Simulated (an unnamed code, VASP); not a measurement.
## YMn3: VASP beside the unnamed code

```
Y Mn
1.0
     4.00622    0.00000    0.00000
     0.00000    4.00622    0.00000
     0.00000    0.00000    4.00622
Y Mn
1 3
Cartesian
  0.0000 0.0000 0.0000
  0.0000 2.0031 2.0031
  2.0031 0.0000 2.0031
  2.0031 2.0031 0.0000
```

Alike in both runs: task relaxation of cell and atoms; functional PBE; k mesh 4 × 4 × 4; occupations gaussian, width 0.1 eV; collinear spin.

```csv
,VASP,unnamed code
version,VASP 6.6.1,unnamed code
potentials or method,"VASP PAW PBE potentials, release 64 (Y_sv, Mn_pv)","scalar-relativistic, plane waves, PAW"
plane-wave cutoff (eV),500,420
valence electrons in the cell,50,56
```

|  | VASP | unnamed code | unnamed code less VASP |
| --- | --- | --- | --- |
| gap on the k mesh at the Fermi level, each at its own relaxed structure (eV) | none | none | - |
| net moment per atom (μB) | 2.47 | 2.48 | +0.003 |
| size of the moment on the site where the two differ most (μB) | 3.25 | 3.31 | +0.063 |
| relaxed volume (Å³/atom) | 17.20 | 17.27 | +0.071 |
| relaxed length of the cell vector where the two differ most in proportion (Å) | 4.098 | 4.103 | +0.0056 |

Site moments also hang on the region over which each program counts them. A gap of «none» marks a metal or a gap that the smearing closes. VASP's potentials hold 50 valence electrons a cell and the unnamed code's 56, so a difference there can come from the potentials and not from the codes.

The k mesh is coarse, so the values compare programs but aren't converged.

Cost of the runs:

|  | VASP | unnamed code |
| --- | --- | --- |
| wall time | not given | 24 s |
| run on | 1 core | 1 thread |
| processor | AMD EPYC 7R13 (Zen 3) | Intel Xeon Platinum 8259CL (Skylake/Cascade Lake) |
| launch command | `mpirun -np 1 vasp_std > vasp.out` | `dft run input.yaml --threads 1 --pin off --max-ram 2560MiB --backend cpu --events-out ev --progress --plain --runs-dir out` |

Each time is that of a single run on a shared host, so it is rough. The unnamed code's time covers its whole relaxation, of 4 steps. The unnamed code was a development build.
